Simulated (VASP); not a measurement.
# AlB5P6 (P3m1) in VASP: a series of runs

Runs on AlB5P6. Level: PBE. Tasks: single point.

Program: VASP 6.6.1. These are calculated values, not measurements. Logs are shortened: lines on timing, memory, paths and dates and some standing lists are left out, and cuts for length are marked.

### 1 The cell of the first run

It takes space group P3m1 (No. 156, trigonal). Conventional cell: a = 3.293 Å, b = 3.293 Å, c = 16.634 Å, α = 90.00°, β = 90.00°, γ = 120.00°. Within 3.0 Å of Al (site symmetry 3m) lie 4 P at 2.24 to 2.39 Å. Within 2.6 Å of B (site symmetry 3m) lie 4 P at 1.97 to 2.01 Å. Within 2.6 Å of B (site symmetry 3m) lie 4 P at 1.97 to 2.01 Å. B (site symmetry 3m) has 4 P at 1.97 to 2.00 Å within 2.6 Å. B (site symmetry 3m) has 4 P at 1.98 to 2.01 Å within 2.6 Å. Within 2.6 Å of B (site symmetry 3m) lie 4 P at 1.97 to 2.01 Å. Within 2.6 Å of P (site symmetry 3m) lie 4 B at 1.97 to 2.01 Å. Within 2.6 Å of P (site symmetry 3m) lie 4 B at 1.97 to 2.00 Å.

### 2 Single point, PBE

The input, INCAR:

```
  ALGO = Normal
  EDIFF = 1E-6
  ENCUT = 500
  GGA = PE
  GGA_COMPAT = False
  ISIF = 2
  ISMEAR = 0
  LASPH = True
  LCHARG = False
  LREAL = False
  LWAVE = False
  NBANDS = 36
  NELM = 120
  PREC = Accurate
  SIGMA = 0.1
```

The input, KPOINTS:

```
k-points
0
Gamma
  12 12 4
```

The input, POSCAR:

```
AlB5P6
1.0
    3.2934310923      0.0000000000      0.0000000000
   -1.6467155461      2.8521949915      0.0000000000
    0.0000000000      0.0000000000     16.6337062628
Al B P
1 5 6
Direct
    0.0000000000      0.0000000000      0.4962088389
    0.0000000000      0.0000000000      0.9993455151
    0.3333333333      0.6666666667      0.8421250044
    0.6666666667      0.3333333333      0.6854792107
    0.3333333333      0.6666666667      0.3137702217
    0.6666666667      0.3333333333      0.1564917907
    0.0000000000      0.0000000000      0.8807610738
    0.3333333333      0.6666666667      0.7234830616
    0.6666666667      0.3333333333      0.5668876653
    0.0000000000      0.0000000000      0.3525380291
    0.3333333333      0.6666666667      0.1950002985
    0.6666666667      0.3333333333      0.0379092902
```

Potentials or basis: VASP PAW PBE potentials, release 64 (Al, B, P).

Started as:

```bash
> cat potpaw_PBE.64/Al/POTCAR potpaw_PBE.64/B/POTCAR potpaw_PBE.64/P/POTCAR > POTCAR
> mpirun -np 1 vasp_std > vasp.out
```

OUTCAR:

```text
EDIFF = 1E-6
   ENCUT = 500
   GGA = PE
   ISIF = 2
   ISMEAR = 0
   LASPH = True
   LREAL = False
   NELM = 120
   PREC = Accurate

 ion  position               nearest neighbor table
   1  0.000  0.000  0.496-   9 2.24   9 2.24   9 2.24  10 2.39
   2  0.000  0.000  0.999-   7 1.97  12 2.01  12 2.01  12 2.01
   3  0.333  0.667  0.842-   8 1.97   7 2.01   7 2.01   7 2.01
   4  0.667  0.333  0.685-   9 1.97   8 2.00   8 2.00   8 2.00
   5  0.333  0.667  0.314-  11 1.98  10 2.01  10 2.01  10 2.01
   6  0.667  0.333  0.156-  12 1.97  11 2.01  11 2.01  11 2.01
   7  0.000  0.000  0.881-   2 1.97   3 2.01   3 2.01   3 2.01
   8  0.333  0.667  0.723-   3 1.97   4 2.00   4 2.00   4 2.00
   9  0.667  0.333  0.567-   4 1.97   1 2.24   1 2.24   1 2.24
  10  0.000  0.000  0.353-   5 2.01   5 2.01   5 2.01   1 2.39
  11  0.333  0.667  0.195-   5 1.98   6 2.01   6 2.01   6 2.01
  12  0.667  0.333  0.038-   6 1.97   2 2.01   2 2.01   2 2.01

  LATTYP: Found a hexagonal cell.
 ALAT       =     3.2934310923
 C/A-ratio  =     5.0505706045

  Lattice vectors:

 A1 = (   3.2934310923,   0.0000000000,   0.0000000000)
 A2 = (  -1.6467155461,   2.8521949915,   0.0000000000)
 A3 = (   0.0000000000,   0.0000000000,  16.6337062628)

Analysis of symmetry for initial positions (statically):
=====================================================================
 Subroutine PRICEL returns:
 Original cell was already a primitive cell.

 Routine SETGRP: Setting up the symmetry group for a
 hexagonal supercell.

 Subroutine GETGRP returns: Found  6 space group operations
 (whereof  6 operations were pure point group operations)
 out of a pool of 24 trial point group operations.

The static configuration has the point symmetry C_3v.

Analysis of symmetry for dynamics (positions and initial velocities):
=====================================================================
 Subroutine PRICEL returns:
 Original cell was already a primitive cell.

 Routine SETGRP: Setting up the symmetry group for a
 hexagonal supercell.

 Subroutine GETGRP returns: Found  6 space group operations
 (whereof  6 operations were pure point group operations)
 out of a pool of 24 trial point group operations.

The dynamic configuration has the point symmetry C_3v.

 Subroutine INISYM returns: Found  6 space group operations
 (whereof  6 operations are pure point group operations),
 and found     1 'primitive' translations

----------------------------------------------------------------------------------------

                                     Primitive cell

  volume of cell :     156.2488

  direct lattice vectors                    reciprocal lattice vectors
     3.293431092  0.000000000  0.000000000     0.303634712  0.175303582  0.000000000
    -1.646715546  2.852194992  0.000000000     0.000000000  0.350607165  0.000000000
     0.000000000  0.000000000 16.633706263     0.000000000  0.000000000  0.060118893

  length of vectors
     3.293431092  3.293431092 16.633706263     0.350607165  0.350607165  0.060118893

  position of ions in fractional coordinates (direct lattice)
     0.000000000  0.000000000  0.496208839
     0.000000000  0.000000000  0.999345515
     0.333333333  0.666666667  0.842125004
     0.666666667  0.333333333  0.685479211
     0.333333333  0.666666667  0.313770222
     0.666666667  0.333333333  0.156491791
     0.000000000  0.000000000  0.880761074
     0.333333333  0.666666667  0.723483062
     0.666666667  0.333333333  0.566887665
     0.000000000  0.000000000  0.352538029
     0.333333333  0.666666667  0.195000298
     0.666666667  0.333333333  0.037909290

  ion indices of the primitive-cell ions
   primitive index   ion index
                 1           1
                 2           2
                 3           3
                 4           4
                 5           5
                 6           6
                 7           7
                 8           8
                 9           9
                10          10
                11          11
                12          12

----------------------------------------------------------------------------------------

 KPOINTS: k-points

Automatic generation of k-mesh.
 Grid dimensions read from file:
 generate k-points for:   12   12    4

 Generating k-lattice:

  Cartesian coordinates                     Fractional coordinates (reciprocal lattice)
     0.025302893  0.014608632  0.000000000     0.083333333 -0.000000000  0.000000000
     0.000000000  0.029217264  0.000000000     0.000000000  0.083333333  0.000000000
     0.000000000  0.000000000  0.015029723     0.000000000  0.000000000  0.250000000

  Length of vectors
     0.029217264  0.029217264  0.015029723

  Shift w.r.t. Gamma in fractional coordinates (k-lattice)
     0.000000000  0.000000000  0.000000000

 Subroutine IBZKPT returns following result:
 ===========================================

 Found     69 irreducible k-points:

 Following reciprocal coordinates:
            Coordinates               Weight
  0.000000  0.000000  0.000000      1.000000
  0.083333 -0.000000  0.000000      6.000000
  0.166667 -0.000000  0.000000      6.000000
  0.250000 -0.000000  0.000000      6.000000
  0.333333 -0.000000  0.000000      6.000000
  0.416667 -0.000000  0.000000      6.000000
[... 16 lines left out ...]
  0.166667 -0.000000  0.250000      6.000000
  0.000000  0.166667  0.250000      6.000000
 [... further k-points ...]
   k-points           NKPTS =     69   k-points in BZ     NKDIM =     69   number of bands    NBANDS=     36
   number of dos      NEDOS =    301   number of ions     NIONS =     12
   total plane-waves  NPLWV =  72576
   dimension x,y,z NGX =    24 NGY =   24 NGZ =  126
   dimension x,y,z NGXF=    48 NGYF=   48 NGZF=  252
   ions per type =               1   5   6
   NGX,Y,Z   is equivalent  to a cutoff of  12.11, 12.11, 12.59 a.u.
   NGXF,Y,Z  is equivalent  to a cutoff of  24.23, 24.23, 25.19 a.u.
 SYSTEM =  unknown system
   PREC   = accura    normal or accurate (medium, high low for compatibility)
   ISTART =      0    job   : 0-new  1-cont  2-samecut
   ICHARG =      2    charge: 1-file 2-atom 10-const
   ISPIN  =      1    spin polarized calculation?
   LNONCOLLINEAR =      F non collinear calculations
   LSORBIT =      F    spin-orbit coupling
   LASPH  =      T    aspherical Exc in radial PAW
   ENCUT  =  500.0 eV  36.75 Ry    6.06 a.u.   6.00  6.00 30.33*2*pi/ulx,y,z
   NELM   =    120;   NELMIN=  2; NELMDL= -5     # of ELM steps
   EDIFF  = 0.1E-05   stopping-criterion for ELM
   LREAL  =      F    real-space projection
   EDIFFG = 0.1E-04   stopping-criterion for IOM
   NSW    =      0    number of steps for IOM
   IBRION =     -1    ionic relax: 0-MD 1-quasi-New 2-CG
   NFREE  =      0    steps in history (QN), initial steepest desc. (CG)
   ISIF   =      2    stress and relaxation
   ISYM   =      2    0-nonsym 1-usesym 2-fastsym
   POTIM  = 0.5000    time-step for ionic-motion
   TEBEG  =    0.0;   TEEND  =   0.0 temperature during run
   PSTRESS=    0.0 pullay stress
   NELECT =      48.0000    total number of electrons
   NUPDOWN=      -1.0000    fix difference up-down
   EMIN   =  10.00;   EMAX   =-10.00  energy-range for DOS
   EFERMI =   0.00;   METHOD = LEGACY
   ISMEAR =     0;   SIGMA  =   0.10  broadening in eV -4-tet -1-fermi 0-gaus
   EFERMI_NEDOS =   21; number of points for ismear=-14 and -15
   IALGO  =     38    algorithm
   IMIX   =      4    mixing-type and parameters
     AMIX     =   0.40;   BMIX     =  1.00
     AMIX_MAG =   1.60;   BMIX_MAG =  1.00
  volume/ion in A,a.u.               =      13.02        87.87
  Fermi-wavevector in a.u.,A,eV,Ry     =   1.104629  2.087445 16.601889  1.220204
  Thomas-Fermi vector in A             =   2.241104
   LORBIT       =      0    0 simple, 1 ext, 2 COOP (PROOUT), +10 PAW based schemes
   GGA     = PE    functional components
   LHFCALC =     F    Hartree Fock is set to
   AEXX    =    0.0000 exact exchange contribution
   IVDW    =     0    specifies the selected vdW correction
   LEPSILON=     F    determine dielectric tensor
   LRPA    =     F    only Hartree local field effects (RPA)
 non-spin polarized calculation
 Gauss-broadening in eV      SIGMA  =   0.10
  energy-cutoff  :      500.00
  volume of cell :      156.25
 maximum number of plane-waves:      4038
   NGX = 13   NGY = 13   NGZ = 61

 number of electron      47.9999996 magnetization

 Free energy of the ion-electron system (eV)
  ---------------------------------------------------
  ext. energy  EPLUGINS =         0.00000000
  ---------------------------------------------------
  free energy    TOTEN  =       -73.20744519 eV

  energy without entropy =      -73.20222519  energy(sigma->0) =      -73.20483519

 E-fermi :   8.0094     XC(G=0): -10.5684

 val. band max:        8.0070678652   @ k =   0.4167   0.0833   0.2500
 cond. band min:       8.0399326279   @ k =   0.4167   0.0833   0.0000
 fundamental gap:      0.0328647626
 Fermi energy:         8.0094150163

 k-point     1 :       0.0000    0.0000    0.0000
  band No.  band energies     occupation
      1      -8.0469      2.00000
      2      -7.6720      2.00000
      3      -7.1690      2.00000
      4      -6.2579      2.00000
      5      -5.6899      2.00000
      6      -4.7502      2.00000
[... 28 lines left out ...]
     35      11.2084      0.00000
     36      11.2102      0.00000

 k-point     2 :       0.0833   -0.0000    0.0000
  band No.  band energies     occupation
      1      -7.9427      2.00000
      2      -7.5687      2.00000
      3      -7.0662      2.00000
      4      -6.1585      2.00000
      5      -5.5900      2.00000
      6      -4.6551      2.00000
[... 850 lines left out ...]
 k-point    24 :       0.0000    0.1667    0.2500
  band No.  band energies     occupation
      1      -7.6274      2.00000
      2      -7.2838      2.00000
      3      -6.7112      2.00000
      4      -5.9725      2.00000
      5      -5.1520      2.00000
      6      -4.4641      2.00000
[... 28 lines left out ...]
     35      12.2084      0.00000
     36      12.5296      0.00000

 [... further k-points ...]

------------------------ aborting loop because EDIFF is reached ----------------------------------------

  FORCE on cell =-STRESS in cart. coord.  units (eV):
  Direction    XX          YY          ZZ          XY          YZ          ZX
  --------------------------------------------------------------------------------------
  -------------------------------------------------------------------------------------
  Total       -0.1749852     -0.1749852     -0.2204552     -0.0000000      0.0000000      0.0000000
  in kB       -1.7943004     -1.7943004     -2.2605501     -0.0000000      0.0000000      0.0000000
  external PRESSURE =      -1.9497170 kB  Pullay stress =       0.0000000 kB

 VOLUME and BASIS-vectors are now :
 -----------------------------------------------------------------------------
  energy-cutoff  :      500.00
  volume of cell :      156.25
      direct lattice vectors                 reciprocal lattice vectors
     3.293431092  0.000000000  0.000000000     0.303634712  0.175303582  0.000000000
    -1.646715546  2.852194992  0.000000000     0.000000000  0.350607165  0.000000000
     0.000000000  0.000000000 16.633706263     0.000000000  0.000000000  0.060118893

 POSITION                                       TOTAL-FORCE (eV/Angst)
 -----------------------------------------------------------------------------------
      0.00000      0.00000      8.25379        -0.000000      0.000000      0.010115
      0.00000      0.00000     16.62282        -0.000000      0.000000     -0.001241
     -0.00000      1.90146     14.00766         0.000000     -0.000000     -0.001323
      1.64672      0.95073     11.40206        -0.000000      0.000000     -0.008867
     -0.00000      1.90146      5.21916         0.000000     -0.000000      0.000306
      1.64672      0.95073      2.60304         0.000000      0.000000     -0.001977
      0.00000      0.00000     14.65032        -0.000000      0.000000      0.001610
     -0.00000      1.90146     12.03420        -0.000000      0.000000      0.001272
      1.64672      0.95073      9.42944         0.000000      0.000000     -0.009797
      0.00000      0.00000      5.86401        -0.000000      0.000000      0.005813
     -0.00000      1.90146      3.24358         0.000000      0.000000      0.002365
      1.64672      0.95073      0.63057         0.000000      0.000000      0.001724
 -----------------------------------------------------------------------------------
    total drift:                                0.000000      0.000000      0.000298

  FREE ENERGIE OF THE ION-ELECTRON SYSTEM (eV)
  ---------------------------------------------------
  free  energy   TOTEN  =       -73.2074451863 eV

  energy  without entropy=      -73.2022251863  energy(sigma->0) =      -73.20483519
```

It took 11 min on 1 thread of Intel Xeon 8259CL, shared host; peak memory 0.45 GiB.

Results:

```yaml
Free_energy: -73.2074 eV
Pressure: -0.2 GPa
Largest_force: 0.010 eV/Å
Band_gap_on_the_k_mesh: zero (bands 24 and 25 overlap by 0.45 eV)
```

Forces on the atoms (eV/Å):
```
Al   0.000  0.000  0.010
B    0.000  0.000 -0.001
B    0.000  0.000 -0.001
B    0.000  0.000 -0.009
B    0.000  0.000  0.000
B    0.000  0.000 -0.002
P    0.000  0.000  0.002
P    0.000  0.000  0.001
P    0.000  0.000 -0.010
P    0.000  0.000  0.006
P    0.000  0.000  0.002
P    0.000  0.000  0.002
```

Levels at points of the mesh, in eV from the Fermi level:
| k point | band 22 | band 23 | band 24 | band 25 | band 26 | band 27 |
| --- | --- | --- | --- | --- | --- | --- |
| (0.00, 0.00, 0.00) | -1.31 | 0.32 | 0.32 | 1.37 | 2.01 | 2.16 |
| (0.50, 0.00, 0.00) | -3.11 | -2.84 | -1.46 | -0.13 | 0.32 | 0.65 |
| (0.00, 0.00, 0.50) | -1.45 | 0.31 | 0.31 | 1.58 | 2.01 | 2.17 |
| (0.50, 0.00, 0.50) | -3.28 | -3.09 | -1.47 | 0.07 | 0.42 | 0.59 |

Caveat: semilocal functionals underestimate gaps, and a narrow one can read as zero.

### 3 Single point, PBE

The input, INCAR:

```
SYSTEM = AlB5P6
PREC     = Accurate       ! precision mode
ENCUT    = 520            ! plane-wave cutoff, eV
EDIFF    = 1E-6           ! SCF threshold, eV
ISMEAR   = 0              ! smearing method
SIGMA    = 0.1            ! smearing width, eV
LREAL    = .False.        ! projectors in reciprocal space
LASPH    = .True.         ! aspherical terms in the spheres
NELM     = 100            ! most SCF steps
ALGO     = Normal         ! electronic algorithm
ISIF     = 2              ! what is computed and relaxed
LWAVE    = .False.        ! write WAVECAR
LCHARG   = .False.        ! write CHGCAR
GGA      = PE             ! functional
NBANDS   = 36             ! bands
```

The input, KPOINTS:

```
regular mesh
0
Gamma
  12 12 4
  0 0 0
```

POSCAR is that of step 2.

Potentials or basis: VASP PAW PBE potentials, release 64 (Al, B, P).

Started as:

```bash
> cat potpaw_PBE.64/Al/POTCAR potpaw_PBE.64/B/POTCAR potpaw_PBE.64/P/POTCAR > POTCAR
> mpirun -np 1 vasp_std > vasp.out
```

Run time: 3.7 min. Hardware: 1 thread of Intel Xeon 8481C, shared host; peak memory 0.46 GiB.

It converged, with:

* Free energy: -73.2092 eV
* Pressure: -0.2 GPa
* Largest force: 0.010 eV/Å
* Band gap on the k mesh: zero (bands 24 and 25 overlap by 0.45 eV)

Forces in eV/Å, atoms in the order of the input:
```
Al   0.000  0.000  0.010
B    0.000  0.000 -0.001
B    0.000  0.000 -0.001
B    0.000  0.000 -0.009
B    0.000  0.000  0.000
B    0.000  0.000 -0.002
P    0.000  0.000  0.002
P    0.000  0.000  0.001
P    0.000  0.000 -0.010
P    0.000  0.000  0.006
P    0.000  0.000  0.002
P    0.000  0.000  0.002
```

Levels at points of the mesh, in eV from the Fermi level:
```tsv
k point	band 22	band 23	band 24	band 25	band 26	band 27
(0.00, 0.00, 0.00)	-1.31	0.32	0.32	1.37	2.01	2.16
(0.50, 0.00, 0.00)	-3.11	-2.84	-1.46	-0.13	0.32	0.65
(0.00, 0.00, 0.50)	-1.45	0.31	0.31	1.58	2.01	2.17
(0.50, 0.00, 0.50)	-3.28	-3.09	-1.47	0.07	0.42	0.59
```

Caveat: semilocal functionals underestimate gaps, and a narrow one can read as zero.

The gap in the log of VASP goes by the Fermi energy; the results here count the filled bands.